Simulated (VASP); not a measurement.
Runs of VASP 6.6.1 on PdS2. The structure is cubic, space group Fm-3m (No. 225). The conventional cell has a = 5.908 Å, b = 5.908 Å, c = 5.908 Å, α = 90.00°, β = 90.00°, γ = 90.00°. Pd (site symmetry m-3m) has 8 S at 2.56 Å within 3.4 Å. S (site symmetry -43m) has 4 Pd at 2.56 Å and 6 S at 2.95 Å within 3.4 Å. 

```csv
spin,fixed moment (μB),gap on the mesh (eV),pressure (GPa),moment (μB)
collinear,4.4,-,(a),4.40
off,-,none,-5.9,-
collinear,2.0,-,-3.7,2.00
collinear,-,none,-5.9,0.36
```

Alike in all rows: task single point; level LDA+U; potentials or basis VASP PAW LDA potentials, release 64 (Pd, S); Pd d U = 3.0 eV, J = 0.9 eV; cell as given; k mesh 6 × 6 × 6; cutoff (eV) 500; smearing gaussian 0.05 eV.

Task: Estimate the missing entries.

Result: (a) 7.1.

Caveats: the cell stands under tension (at least some runs); the total moment is fixed, so each spin has its own Fermi level and the state may be an excited one (at least some runs); the cell stands under pressure (at least some runs); U without spin polarisation on a metal has little footing (at least some runs); a moment this small can come from the mesh or the smearing (at least some runs).

A k mesh can miss the band edges, and the runs leave out spin-orbit coupling on Pd.

A gap of «none» marks levels without a gap at the run's occupations.

Timing: 4 timed runs behind this (LDA+U single point; inputs of 3 atoms) needed 17 to 76 s of wall time each, on one MPI rank of various AMD EPYC and Intel Xeon processors. Launch command: `mpirun -np 1 vasp_std > vasp.out`. The hosts were shared with other jobs, which can slow a run.
